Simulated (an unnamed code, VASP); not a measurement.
InB2 in VASP and in the unnamed code

File INCAR:

```
PREC = Accurate
ENCUT = 520
EDIFF = 1E-6
ISMEAR = 0
SIGMA = 0.1
LREAL = False
LASPH = True
NELM = 60
ALGO = Normal
ISIF = 2
LWAVE = False
LCHARG = False
LDIPOL = True
IDIPOL = 3
DIPOL = 0.5 0.5 0.493
GGA = PE
NBANDS = 16
```

The input KPOINTS:

```
Automatic mesh
0
Gamma
  6 6 1
```

File POSCAR:

```
InB2
1.0
    3.2683278500      0.0000000000      0.0000000000
   -1.6341639300      2.8304549500      0.0000000000
    0.0000000000      0.0000000000     15.0000000000
In B
1 2
Direct
    0.0000000000      0.0000000000      0.5206203600
    0.3333333300      0.6666666700      0.4793796400
    0.6666666700      0.3333333300      0.4793796400
```

Input for the unnamed code:

```yaml
crystal:
  lattice:
    - [3.26832785, 0.0, 0.0]
    - [-1.63416393, 2.83045495, 0.0]
    - [0.0, 0.0, 15.0]
  atoms:
    - { symbol: In, position: [0.0, 0.0, 0.52062036] }
    - { symbol: B, position: [0.33333333, 0.66666667, 0.47937964] }
    - { symbol: B, position: [0.66666667, 0.33333333, 0.47937964] }
  periodic: [true, true, false]
basis:
  ecutwfc: 420
kpoints:
  mp_grid: { grid: [6, 6, 1] }
hamiltonian:
  xc: pbe
scf:
  occupations: { method: gaussian, width: 0.1 }
  lower_state_search: "off"
output:
  forces: true
  stress: true
  eigenvalues: true
```

Change from the starting cell: species swapped into a sheet of the MB2-top type.

Alike in both runs: task single point; functional PBE; k mesh 6 × 6 × 1; occupations gaussian, width 0.1 eV; no spin polarisation.

|  | VASP | unnamed code |
| --- | --- | --- |
| version | VASP 6.6.1 | unnamed code |
| potentials or method | VASP PAW PBE potentials, release 64 (In_d, B), cutoff 520 eV | scalar-relativistic, plane waves, PAW |
| valence electrons in the cell | 19 | 19 |

The unnamed code gave:

| Item | Value |
| --- | --- |
| gap on the k mesh at the Fermi level (eV) | none |
| rms of the force components (eV/Å) | 3.282 |

Estimate VASP's values.

gap on the k mesh at the Fermi level (eV): none; rms of the force components (eV/Å): 3.258.

Atom by atom the forces differ by 0.024 eV/Å (rms over components). A gap of «none» marks a metal or a gap that the smearing closes. The functional is the same, so the differences come from potentials, cutoffs and numerics. The unnamed code's warnings: slab cell height set.

The k mesh is coarse, so the values compare programs but aren't converged.

How long it took:

|  | VASP | unnamed code |
| --- | --- | --- |
| wall time | not given | 1.7 s |
| run on | 1 core | 1 thread |
| processor | Intel Xeon Platinum 8488C (Sapphire Rapids) | Intel Xeon 6975P-C (Granite Rapids) |
| launch command | `mpirun -np 1 vasp_std > vasp.out` | `dft run input.yaml --threads 1 --pin off --max-ram 2048MiB --backend cpu --events-out ev --progress --plain --runs-dir out` |

Each time is that of a single run on a host shared with other jobs, which can slow it. A run may also have computed things that aren't shown. The unnamed code was a development build.
